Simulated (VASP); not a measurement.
# Be3S5: single point with PBE

Crystal: Be3S5.

```xyz
8
Lattice="3.4911 2.0156 2.7702 -3.4911 2.0156 2.7702 0.0000 -4.0312 2.7702" Properties=species:S:1:pos:R:3 pbc="T T T"
Be   -0.4060    2.0156    2.7702
Be   -1.5425   -1.3594    2.7702
Be    1.9486   -0.6562    2.7702
S    -3.5926    0.0000    4.1552
S     1.7963   -3.1112    4.1552
S     1.7963    3.1112    4.1552
S     0.0000    0.0000    0.0000
S     0.0000    0.0000    4.1552
```

The cell was generated, and may not be a known phase.

| Item | Value |
| --- | --- |
| Program | VASP 6.6.1 |
| Task | single point |
| Functional | PBE |
| Potentials or basis | VASP PAW PBE potentials, release 64 (Be, S) |
| Cutoff | 600 eV |
| k mesh | 3 × 3 × 3 |
| Occupations | gaussian, width 0.2 eV |
| Spin | no spin polarisation |
| Dipole correction | no |
| Further INCAR settings | ALGO = Normal; EDIFF = 1e-06; NBANDS = 28 |

| Quantity | Value |
| --- | --- |
| Pressure | 0.4 GPa |
| Largest force | 0.016 eV/Å |
| Band gap on the k mesh | zero (bands 18 and 19 overlap by 0.10 eV) |

Forces on the atoms (eV/Å):
```
Be  -0.016  0.000  0.000
Be   0.008 -0.014  0.000
Be   0.008  0.014  0.000
S    0.013  0.000  0.000
S   -0.006  0.011  0.000
S   -0.006 -0.011  0.000
S    0.000  0.000  0.000
S    0.000  0.000  0.000
```

Stress tensor (GPa, compression positive):
```
0.45 0.00 0.00
0.00 0.45 0.00
0.00 0.00 0.30
```

Levels at points of the mesh, in eV from the Fermi level:
```
           k point  band 15  band 16  band 17  band 18  band 19  band 20  band 21  band 22
(0.00, 0.00, 0.00)    -1.96    -1.96    -1.85    -0.09    -0.09     1.77     2.15     2.15
```

Run time: 20 s on 1 thread of Intel Xeon 8481C (shared host), peak memory 0.23 GiB.

Caveat: the k points lie up to 0.43 Å⁻¹ apart; semilocal functionals underestimate gaps, and a narrow one can read as zero.
